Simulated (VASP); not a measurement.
# GeB16N16 in VASP: further runs

GeB16N16 is run at these levels: LDA; tasks: single point.

Program: VASP 6.6.1. These are calculated values, not measurements. Logs are shortened: lines on timing, memory, paths and dates and some standing lists are left out, and cuts for length are marked.

**1. The cell of the first run**

The cell holds a slab with vacuum, 33 atoms: a = 10.040 Å, b = 10.040 Å, c = 13.000 Å, α = 90.00°, β = 90.00°, γ = 120.00°.

**2. Single point, LDA**

INCAR reads:

```
SYSTEM = GeB16N16
  ALGO = Normal
  EDIFF = 1E-6
  ENCUT = 520
  GGA = CA
  GGA_COMPAT = .FALSE.
  ISIF = 2
  ISMEAR = 0
  LASPH = .TRUE.
  LCHARG = .FALSE.
  LREAL = Auto
  LWAVE = .FALSE.
  NBANDS = 93
  NELM = 120
  NELMDL = -8
  PREC = Accurate
  SIGMA = 0.05
```

KPOINTS reads:

```
k-points
0
G
  1 1 1
  0 0 0
```

POSCAR reads:

```
GeB16N16
1.0
   10.0400000000      0.0000000000      0.0000000000
   -5.0200000000      8.6948950000      0.0000000000
    0.0000000000      0.0000000000     13.0000000000
B N Ge
16 16 1
Direct
    0.0011363238     -0.0015430894      0.0762094615
   -0.0015899117      0.2475944793      0.0805486154
    0.0012274600      0.4999136850      0.0749558462
    0.0011039355      0.7490999029      0.0730332308
    0.2510521139     -0.0014411905      0.0743335385
    0.2522832453      0.2469826260      0.0826871538
    0.2521737262      0.5025677711      0.0863423846
    0.2509031067      0.7494793209      0.0745102308
    0.5010486208     -0.0010874197      0.0761178462
    0.5015913692      0.2489052484      0.0745655385
    0.5018483113      0.4995514034      0.0755329231
    0.5016463319      0.7495261300      0.0767390000
    0.7507795666     -0.0012625799      0.0765673077
    0.7508104372      0.2489415916      0.0755899231
    0.7510805698      0.4989691077      0.0730171538
    0.7511137595      0.7491149692      0.0744221538
    0.1674695076      0.0810692941      0.0760413846
    0.1679440692      0.3322684173      0.0834309231
    0.1671757687      0.5837190673      0.0756789231
    0.1675999431      0.8324427149      0.0728870000
    0.4179484814      0.0823047317      0.0751930769
    0.4189023408      0.3325606577      0.0758204615
    0.4193547683      0.5834918075      0.0779949231
    0.4178964358      0.8325301226      0.0766735385
    0.6678826722      0.0824099658      0.0764724615
    0.6680202251      0.3322968247      0.0737103846
    0.6680017120      0.5824685635      0.0733203846
    0.6680959045      0.8326679046      0.0757946923
    0.9176077407      0.0820154815      0.0776504615
    0.9177245537      0.3325859599      0.0771275385
    0.9174850292      0.5824284250      0.0727443077
    0.9175882417      0.8322197105      0.0741915385
    0.2038365594      0.3597563858      0.2477886154
```

Potentials or basis: VASP PAW LDA potentials, release 64 (B, N, Ge_d).

Launch:

```console
$ cat potpaw_LDA.64/B/POTCAR potpaw_LDA.64/N/POTCAR potpaw_LDA.64/Ge_d/POTCAR > POTCAR
$ mpirun -np 1 vasp_gam > vasp.out
```

OUTCAR:

```text
SYSTEM = GeB16N16
   EDIFF = 1E-6
   ENCUT = 520
   GGA = CA
   ISIF = 2
   ISMEAR = 0
   LASPH = .TRUE.
   LREAL = Auto
   NELM = 120
   NELMDL = -8
   PREC = Accurate

 ion  position               nearest neighbor table
   1  0.001  0.998  0.076-  32 1.45  17 1.45  29 1.45
   2  0.998  0.248  0.081-  29 1.44  30 1.44  18 1.47
   3  0.001  0.500  0.075-  19 1.44  31 1.45  30 1.46
   4  0.001  0.749  0.073-  20 1.45  32 1.45  31 1.45
   5  0.251  0.999  0.074-  17 1.44  20 1.44  21 1.45
   6  0.252  0.247  0.083-  17 1.45  22 1.45  18 1.47
   7  0.252  0.503  0.086-  19 1.45  23 1.46  18 1.48  33 2.45
   8  0.251  0.749  0.075-  19 1.44  20 1.45  24 1.45
   9  0.501  0.999  0.076-  24 1.45  21 1.45  25 1.45
  10  0.502  0.249  0.075-  22 1.45  26 1.45  21 1.45
  11  0.502  0.500  0.076-  27 1.44  23 1.45  22 1.45
  12  0.502  0.750  0.077-  23 1.44  28 1.45  24 1.45
  13  0.751  0.999  0.077-  28 1.44  25 1.45  29 1.45
  14  0.751  0.249  0.076-  26 1.44  25 1.45  30 1.45
  15  0.751  0.499  0.073-  31 1.45  27 1.45  26 1.45
  16  0.751  0.749  0.074-  32 1.45  28 1.45  27 1.45
  17  0.167  0.081  0.076-   5 1.44   6 1.45   1 1.45
  18  0.168  0.332  0.083-   2 1.47   6 1.47   7 1.48  33 2.16
  19  0.167  0.584  0.076-   8 1.44   3 1.44   7 1.45
  20  0.168  0.832  0.073-   5 1.44   8 1.45   4 1.45
  21  0.418  0.082  0.075-   9 1.45  10 1.45   5 1.45
  22  0.419  0.333  0.076-  10 1.45   6 1.45  11 1.45
  23  0.419  0.583  0.078-  12 1.44  11 1.45   7 1.46
  24  0.418  0.833  0.077-   9 1.45  12 1.45   8 1.45
  25  0.668  0.082  0.076-  14 1.45  13 1.45   9 1.45
  26  0.668  0.332  0.074-  14 1.44  10 1.45  15 1.45
  27  0.668  0.582  0.073-  11 1.44  15 1.45  16 1.45
  28  0.668  0.833  0.076-  13 1.44  12 1.45  16 1.45
  29  0.918  0.082  0.078-   2 1.44  13 1.45   1 1.45
  30  0.918  0.333  0.077-   2 1.44  14 1.45   3 1.46
  31  0.917  0.582  0.073-   3 1.45  15 1.45   4 1.45
  32  0.918  0.832  0.074-   1 1.45  16 1.45   4 1.45
  33  0.204  0.360  0.248-  18 2.16   7 2.45

  LATTYP: Found a hexagonal cell.
 ALAT       =    10.0400000000
 C/A-ratio  =     1.2948207171

  Lattice vectors:

 A1 = (  10.0400000000,   0.0000000000,   0.0000000000)
 A2 = (  -5.0200000000,   8.6948950000,   0.0000000000)
 A3 = (   0.0000000000,   0.0000000000,  13.0000000000)

Analysis of symmetry for initial positions (statically):
=====================================================================
 Subroutine PRICEL returns:
 Original cell was already a primitive cell.

 Routine SETGRP: Setting up the symmetry group for a
 hexagonal supercell.

 Subroutine GETGRP returns: Found  1 space group operations
 (whereof  1 operations were pure point group operations)
 out of a pool of 24 trial point group operations.
[... 161 lines left out ...]
   POTIM  = 0.5000    time-step for ionic-motion
   TEBEG  =    0.0;   TEEND  =   0.0 temperature during run
   PSTRESS=    0.0 pullay stress
   NELECT =     142.0000    total number of electrons
   NUPDOWN=      -1.0000    fix difference up-down
   EMIN   =  10.00;   EMAX   =-10.00  energy-range for DOS
   EFERMI =   0.00;   METHOD = LEGACY
   ISMEAR =     0;   SIGMA  =   0.05  broadening in eV -4-tet -1-fermi 0-gaus
   EFERMI_NEDOS =   21; number of points for ismear=-14 and -15
   IALGO  =     38    algorithm
   IMIX   =      4    mixing-type and parameters
     AMIX     =   0.40;   BMIX     =  1.00
     AMIX_MAG =   1.60;   BMIX_MAG =  1.00
  volume/ion in A,a.u.               =      34.39       232.07
  Fermi-wavevector in a.u.,A,eV,Ry     =   0.818824  1.547353  9.122332  0.670472
  Thomas-Fermi vector in A             =   1.929519
   LORBIT       =      0    0 simple, 1 ext, 2 COOP (PROOUT), +10 PAW based schemes
   GGA     = CA    functional components
   LHFCALC =     F    Hartree Fock is set to
   AEXX    =    0.0000 exact exchange contribution
   IVDW    =     0    specifies the selected vdW correction
   LEPSILON=     F    determine dielectric tensor
   LRPA    =     F    only Hartree local field effects (RPA)
 non-spin polarized calculation
 Gauss-broadening in eV      SIGMA  =   0.05
  energy-cutoff  :      520.00
  volume of cell :     1134.86
 maximum number of plane-waves:     15280
 NGX is ok and might be reduce to    80
   NGX = 37   NGY = 37   NGZ = 49

 number of electron     142.0000000 magnetization

 Free energy of the ion-electron system (eV)
  ---------------------------------------------------
  ext. energy  EPLUGINS =         0.00000000
  ---------------------------------------------------
  free energy    TOTEN  =      -308.53587383 eV

  energy without entropy =     -308.48507797  energy(sigma->0) =     -308.51047590

 E-fermi :  -1.4811     XC(G=0):  -3.6447

 val. band max:       -1.4973479392   @ k =   0.0000   0.0000   0.0000
 cond. band min:      -1.4649457132   @ k =   0.0000   0.0000   0.0000
 fundamental gap:      0.0324022260
 Fermi energy:        -1.4811468262

 k-point     1 :       0.0000    0.0000    0.0000
  band No.  band energies     occupation
      1     -26.6870      2.00000
      2     -26.6588      2.00000
      3     -26.5358      2.00000
      4     -26.4746      2.00000
      5     -26.4494      2.00000
      6     -21.4363      2.00000
[... 75 lines left out ...]
     82       1.7425      0.00000
     83       1.8278      0.00000
 [bands above 83 left out]

------------------------ aborting loop because EDIFF is reached ----------------------------------------

  FORCE on cell =-STRESS in cart. coord.  units (eV):
  Direction    XX          YY          ZZ          XY          YZ          ZX
  --------------------------------------------------------------------------------------
  -------------------------------------------------------------------------------------
  Total      -14.1459873    -13.8769333     -0.1837691     -0.2186747     -0.2590680     -0.1975270
  in kB      -19.9711208    -19.5912738     -0.2594429     -0.3087221     -0.3657488     -0.2788661
  external PRESSURE =     -13.2739458 kB  Pullay stress =       0.0000000 kB

 VOLUME and BASIS-vectors are now :
 -----------------------------------------------------------------------------
  energy-cutoff  :      520.00
  volume of cell :     1134.86
      direct lattice vectors                 reciprocal lattice vectors
    10.040000000  0.000000000  0.000000000     0.099601594  0.057505007  0.000000000
    -5.020000000  8.694895000  0.000000000     0.000000000  0.115010014  0.000000000
     0.000000000  0.000000000 13.000000000     0.000000000  0.000000000  0.076923077

 POSITION                                       TOTAL-FORCE (eV/Angst)
 -----------------------------------------------------------------------------------
     -5.00085      8.68148      0.99072        -0.002321      0.005079     -0.003951
      8.78111      2.15281      1.04713         0.005599      0.005333      0.005827
     -2.49724      4.34670      0.97443         0.007596      0.000677      0.012790
     -3.74940      6.51335      0.94943         0.002658      0.001825      0.002478
     -2.49220      8.68236      0.96634         0.004876     -0.001105      0.004595
      1.29307      2.14749      1.07493         0.003465      0.000266     -0.014112
[... 25 lines left out ...]
      5.03484      7.23606      0.96449         0.006383      0.004738      0.001757
      0.24054      3.12804      3.22125        -0.089836     -0.114864      0.065809
 -----------------------------------------------------------------------------------
    total drift:                               -0.006803      0.006813     -0.006532

  FREE ENERGIE OF THE ION-ELECTRON SYSTEM (eV)
  ---------------------------------------------------
  free  energy   TOTEN  =      -308.5358738301 eV

  energy  without entropy=     -308.4850779720  energy(sigma->0) =     -308.51047590
```

OSZICAR:

```text
N       E                     dE             d eps       ncg     rms          rms(c)
DAV:   1     0.161236951630E+04    0.16124E+04   -0.63239E+04   202   0.141E+03
DAV:   2    -0.559240765746E+02   -0.16683E+04   -0.16020E+04   250   0.340E+02
DAV:   3    -0.329908800425E+03   -0.27398E+03   -0.27165E+03   231   0.163E+02
[... 23 lines left out ...]
DAV:  27    -0.308535859457E+03   -0.34881E-04   -0.81446E-06   156   0.557E-03    0.402E-03
DAV:  28    -0.308535868286E+03   -0.88287E-05   -0.30141E-06   140   0.331E-03    0.221E-03
DAV:  29    -0.308535871584E+03   -0.32984E-05   -0.33357E-07   132   0.199E-03    0.132E-03
DAV:  30    -0.308535872857E+03   -0.12733E-05   -0.13789E-07   148   0.104E-03    0.824E-04
DAV:  31    -0.308535873830E+03   -0.97262E-06   -0.74768E-08   124   0.809E-04
   1 F= -.30853587E+03 E0= -.30851048E+03  d E =-.507959E-01
```

stdout:

```text
POSCAR found type information on POSCAR B N Ge
 POSCAR found :  3 types and      33 ions
 scaLAPACK will be used
 LDA part: xc-table for (Slater(with rela. corr.)+CA(PZ))
 , standard interpolation
 POSCAR, INCAR and KPOINTS ok, starting setup
 FFT: planning ... GRIDC
 FFT: planning ... GRID_SOFT
 FFT: planning ... GRID
 WAVECAR not read
 entering main loop
```

Wall time 5.3 min (1 thread of Intel Xeon 8481C, shared host); peak memory 0.76 GiB.

What came out:

| Quantity | Value |
| --- | --- |
| Free energy | -308.5359 eV |
| Largest force | 0.160 eV/Å |

Forces on the atoms (eV/Å):
```
B   -0.002  0.005 -0.004
B    0.006  0.005  0.006
B    0.008  0.001  0.013
B    0.003  0.002  0.002
B    0.005 -0.001  0.005
B    0.003  0.000 -0.014
B    0.020  0.001 -0.037
B    0.005  0.000  0.012
B    0.005  0.003 -0.001
B    0.005  0.002  0.006
B   -0.002  0.011 -0.005
B    0.001  0.003 -0.027
B    0.004  0.004 -0.005
B    0.003  0.003  0.001
B    0.003  0.005  0.009
B    0.001  0.004 -0.001
N    0.000  0.011 -0.002
N    0.000 -0.001 -0.014
N    0.008  0.000  0.014
N    0.002  0.004  0.006
N   -0.002  0.009  0.004
N   -0.009  0.004  0.022
N    0.005  0.010 -0.046
N    0.002  0.006 -0.012
N    0.000  0.005 -0.003
N   -0.003  0.004  0.008
N    0.004  0.002  0.000
N    0.005  0.004 -0.013
N    0.002  0.001 -0.002
N   -0.001  0.001  0.000
N    0.005  0.003  0.010
N    0.006  0.005  0.002
Ge  -0.090 -0.115  0.066
```

Levels at points of the mesh, in eV from the Fermi level:
```
           k point  band 69  band 70  band 71  band 72  band 73  band 74
(0.00, 0.00, 0.00)    -3.36    -3.35    -0.02     0.02     1.97     2.13
```

Caveat: the k points lie up to 0.72 Å⁻¹ apart; there is no dipole correction, which matters where the two faces differ.

**3. Single point, LDA**

INCAR reads:

```
SYSTEM = GeB16N16
PREC = Accurate
ENCUT = 520
EDIFF = 1E-6
ISMEAR = 0
SIGMA = 0.05
LREAL = Auto
LASPH = .TRUE.
NELM = 120
ALGO = Normal
ISIF = 2
LWAVE = .FALSE.
LCHARG = .TRUE.
LELF = .TRUE.
LVHAR = .TRUE.
NBANDS = 93
GGA_COMPAT = .FALSE.
NELMDL = -8
```

KPOINTS reads:

```
regular mesh
0
G
  1 1 1
  0 0 0
```

POSCAR reads:

```
GeB16N16
1.0
   10.0400000000      0.0000000000      0.0000000000
   -5.0200000000      8.6948950000      0.0000000000
    0.0000000000      0.0000000000     13.0000000000
B N Ge
16 16 1
Direct
    0.0000000000      0.0000000000      0.0769230769
    0.0000000144      0.2500000288      0.0769230769
    0.0000000288      0.5000000575      0.0769230769
   -0.0000000144      0.7499999712      0.0769230769
    0.2500000000      0.0000000000      0.0769230769
    0.2500000144      0.2500000288      0.0769230769
    0.2500000288      0.5000000575      0.0769230769
    0.2499999856      0.7499999712      0.0769230769
    0.5000000000      0.0000000000      0.0769230769
    0.5000000144      0.2500000288      0.0769230769
    0.5000000288      0.5000000575      0.0769230769
    0.4999999856      0.7499999712      0.0769230769
    0.7500000000      0.0000000000      0.0769230769
    0.7500000144      0.2500000288      0.0769230769
    0.7500000288      0.5000000575      0.0769230769
    0.7499999856      0.7499999712      0.0769230769
    0.1666666906      0.0833333813      0.0769230769
    0.1666666475      0.3333332950      0.0769230769
    0.1666666619      0.5833333237      0.0769230769
    0.1666666763      0.8333333525      0.0769230769
    0.4166666906      0.0833333813      0.0769230769
    0.4166666475      0.3333332950      0.0769230769
    0.4166666619      0.5833333237      0.0769230769
    0.4166666763      0.8333333525      0.0769230769
    0.6666666906      0.0833333813      0.0769230769
    0.6666666475      0.3333332950      0.0769230769
    0.6666666619      0.5833333237      0.0769230769
    0.6666666763      0.8333333525      0.0769230769
    0.9166666906      0.0833333813      0.0769230769
    0.9166666475      0.3333332950      0.0769230769
    0.9166666619      0.5833333237      0.0769230769
    0.9166666763      0.8333333525      0.0769230769
    0.4608259037      0.5499653532      0.2261538462
```

Potentials or basis: VASP PAW LDA potentials, release 64 (B, N, Ge_d).

Launch:

```console
$ cat potpaw_LDA.64/B/POTCAR potpaw_LDA.64/N/POTCAR potpaw_LDA.64/Ge_d/POTCAR > POTCAR
$ mpirun -np 1 vasp_gam > vasp.out
```

It took 6.3 min on 1 thread of Intel Xeon (Emerald Rapids), shared host; peak memory 0.77 GiB.

Results (log left out):

| Property | Result |
| --- | --- |
| Free energy | -307.9085 eV |
| Largest force | 2.723 eV/Å |

Forces on the atoms (eV/Å):
```
B    0.042 -0.009  0.008
B   -0.102 -0.087 -0.003
B   -0.114 -0.004 -0.005
B    0.006 -0.040  0.009
B    0.053  0.047  0.009
B    0.347 -0.226 -0.117
B   -1.170 -0.526  0.278
B   -0.091  0.101  0.037
B   -0.079  0.053 -0.004
B   -0.216 -0.023 -0.124
B    1.282 -0.989  0.231
B   -0.205  1.215  0.407
B    0.004  0.061 -0.013
B   -0.042 -0.001  0.017
B    0.000  0.079 -0.097
B    0.342 -0.049 -0.103
N   -0.072  0.024  0.016
N    0.016  0.159 -0.118
N    0.229 -0.025 -0.101
N    0.037 -0.050 -0.002
N    0.042 -0.071  0.036
N   -0.096 -1.091 -0.863
N   -0.373  0.284 -1.048
N    0.070 -0.137 -0.138
N    0.056  0.011  0.008
N    0.077  0.014  0.082
N    0.801  0.652 -0.759
N   -0.012  0.026 -0.227
N   -0.041  0.055  0.006
N    0.048 -0.011  0.005
N    0.062 -0.012  0.030
N   -0.078  0.010  0.008
Ge  -0.824  0.559  2.534
```

Levels at points of the mesh, in eV from the Fermi level:
| k point | band 68 | band 69 | band 70 | band 71 | band 72 | band 73 | band 74 | band 75 |
| --- | --- | --- | --- | --- | --- | --- | --- | --- |
| (0.00, 0.00, 0.00) | -3.63 | -3.62 | -3.61 | -0.01 | 0.01 | 1.70 | 1.94 | 2.14 |

Caveat: the k points lie up to 0.72 Å⁻¹ apart; there is no dipole correction, which matters where the two faces differ.

**4. Single point, LDA**

INCAR reads:

```
PREC = Accurate
ENCUT = 520
EDIFF = 1E-6
ISMEAR = 0
SIGMA = 0.05
LREAL = Auto
LASPH = True
NELM = 120
ALGO = Normal
ISIF = 2
LWAVE = False
LCHARG = True
LELF = True
LVHAR = True
NBANDS = 93
GGA_COMPAT = False
NELMDL = -8
```

KPOINTS reads:

```
Automatic mesh
0
Gamma
  1 1 1
```

POSCAR reads:

```
GeB16N16
1.0
   10.0400000000      0.0000000000      0.0000000000
   -5.0200000000      8.6948950000      0.0000000000
    0.0000000000      0.0000000000     13.0000000000
B N Ge
16 16 1
Direct
    0.0012755195     -0.0006977658      0.0745164615
    0.0008663717      0.2487670064      0.0770512308
    0.0009174386      0.4995410525      0.0745373846
    0.0012808583      0.7493166968      0.0729347692
    0.2514255644     -0.0006695883      0.0728484615
    0.2508631101      0.2485555030      0.0755366154
    0.2477988934      0.4983497788      0.0866945385
    0.2504379950      0.7491712091      0.0747757692
    0.5014579252     -0.0004162212      0.0754756154
    0.5015035397      0.2488118603      0.0743491538
    0.5034236074      0.4981358602      0.0827721538
    0.5027751569      0.7519644573      0.0804196923
    0.7516432839     -0.0003745876      0.0766761538
    0.7514978547      0.2493708090      0.0762026154
    0.7518265972      0.4993625570      0.0743466154
    0.7519221871      0.7492489559      0.0762583077
    0.1679203975      0.0824081257      0.0732717692
    0.1669149733      0.3310341298      0.0783422308
    0.1666285174      0.5832895049      0.0755385385
    0.1679507646      0.8329441586      0.0725555385
    0.4181054038      0.0823671821      0.0734881538
    0.4178522064      0.3314828989      0.0755901538
    0.4181477551      0.5824488967      0.0834961538
    0.4178015850      0.8326352417      0.0770190000
    0.6679872362      0.0825175002      0.0764858462
    0.6680994013      0.3324535834      0.0751450769
    0.6693376952      0.5829455100      0.0761160769
    0.6683306475      0.8327642829      0.0776945385
    0.9177146025      0.0823074919      0.0760283077
    0.9178839824      0.3325267298      0.0769170769
    0.9179340683      0.5828237144      0.0728494615
    0.9181597874      0.8328335190      0.0742020000
    0.3885582179      0.5438281888      0.2475575385
```

Launch:

```console
$ cat potpaw_LDA.64/B/POTCAR potpaw_LDA.64/N/POTCAR potpaw_LDA.64/Ge_d/POTCAR > POTCAR
$ mpirun -np 1 vasp_gam > vasp.out
```

Run time: 12 min. Hardware: 1 thread of Intel Xeon 8481C, shared host; peak memory 0.76 GiB.

It converged, with:

```yaml
Free_energy: -308.5310 eV
Largest_force: 0.170 eV/Å
```

Forces in eV/Å, atoms in the order of the input:
```
B   -0.003 -0.005 -0.005
B    0.004 -0.002 -0.029
B    0.002 -0.004  0.008
B   -0.001 -0.005  0.005
B   -0.005 -0.005  0.006
B   -0.015 -0.004 -0.006
B    0.011 -0.023 -0.034
B    0.002 -0.008  0.012
B   -0.002 -0.003  0.000
B    0.000 -0.006  0.012
B    0.003 -0.004 -0.015
B   -0.001 -0.004  0.006
B    0.001 -0.005 -0.006
B    0.000 -0.004 -0.003
B    0.003 -0.001  0.003
B   -0.005 -0.002 -0.002
N    0.003 -0.003  0.001
N   -0.011 -0.010 -0.056
N    0.004 -0.007  0.018
N    0.003 -0.005  0.011
N   -0.003  0.001  0.010
N   -0.008  0.006  0.028
N   -0.003 -0.001 -0.013
N   -0.001  0.001  0.004
N   -0.006 -0.002 -0.002
N   -0.008 -0.004  0.004
N   -0.006 -0.007 -0.006
N   -0.001 -0.001 -0.001
N   -0.004 -0.006 -0.014
N   -0.008 -0.007 -0.013
N   -0.002 -0.004  0.006
N    0.000 -0.007  0.002
Ge   0.060  0.144  0.068
```

Levels at points of the mesh, in eV from the Fermi level:
```
           k point  band 69  band 70  band 71  band 72  band 73  band 74
(0.00, 0.00, 0.00)    -3.36    -3.34    -0.02     0.02     1.96     2.14
```

Caveat: the k points lie up to 0.72 Å⁻¹ apart; there is no dipole correction, which matters where the two faces differ.

**5. The runs side by side**

```csv
cell,largest force (eV/Å)
"as given, atomic positions A",0.16
"as given, atomic positions B",2.72
"as given, atomic positions C",0.17
```

Alike in all rows: task single point; level LDA; potentials or basis VASP PAW LDA potentials, release 64 (B, N, Ge_d); no spin polarisation; k mesh 1 × 1 × 1; cutoff (eV) 520; smearing gaussian 0.05 eV.

Caveats: all runs use coarse meshes; there is no dipole correction, which matters where the two faces differ.

Absolute energies hang on the potentials; compare differences alone.
